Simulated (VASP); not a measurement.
Wanted: the native input for a VASP 6.6.1 run.

```
Task                   : single point
Functional             : PBE
Dispersion             : D3(BJ)
Potentials or basis    : VASP PAW PBE potentials, release 64 (Zr_sv, Se, Hf_pv, Te)
Cutoff                 : 400 eV
k mesh                 : 9 × 9 × 1
Occupations            : methfessel-paxton, width 0.05 eV
Spin                   : no spin polarisation
Dipole correction      : yes
Further INCAR settings : ALGO = Normal; EDIFF = 1e-06; NBANDS = 32; NELMDL = -8
```

The structure of HfZrTe2Se2 lies in POSCAR:

```
HfZrTe2Se2
1.0
    3.8100757173      0.0000000000      0.0000000000
   -1.9050378586      3.2996223615      0.0000000000
    0.0000000000      0.0000000000     24.3967315845
Zr Se Hf Te
1 2 1 2
Direct
    0.0000000000      0.0000000000      0.2487173399
    0.3333333334      0.6666666667      0.3128890257
    0.6666666666      0.3333333333      0.1844509370
    0.1666666666      0.3333333333      0.5275040163
    0.5000000000      1.0000000000      0.6043531732
    0.5000000000      1.0000000000      0.4511765285
```

One way to write it, as run:

INCAR

```
ALGO = Normal
DIPOL = 0.5 0.5 0.388
EDIFF = 1E-6
ENCUT = 400
GGA = PE
GGA_COMPAT = False
IDIPOL = 3
ISIF = 2
ISMEAR = 1
IVDW = 12
LASPH = True
LCHARG = False
LDIPOL = True
LREAL = False
LWAVE = False
NBANDS = 32
NELM = 120
NELMDL = -8
PREC = Accurate
SIGMA = 0.05
```

KPOINTS

```
k-points
0
Gamma
  9 9 1
```

Potentials or basis: VASP PAW PBE potentials, release 64 (Zr_sv, Se, Hf_pv, Te).

Run with:

```sh
$ cat potpaw_PBE.64/Zr_sv/POTCAR potpaw_PBE.64/Se/POTCAR potpaw_PBE.64/Hf_pv/POTCAR potpaw_PBE.64/Te/POTCAR > POTCAR
$ mpirun -np 1 vasp_std > vasp.out
```

It gave:

| Property | Result |
| --- | --- |
| Largest force | 0.076 eV/Å |
| Band gap on the k mesh | 0.08 eV (least direct gap 0.50 eV) |
| Dispersion energy per atom | -0.342 eV |

Caveat: semilocal functionals underestimate gaps, and a narrow one can read as zero; spin-orbit coupling is left out, which moves the levels of the heavy elements.

Wall time 10 min on 1 thread of Intel Xeon 8259CL, on a shared host, peak memory 0.48 GiB.
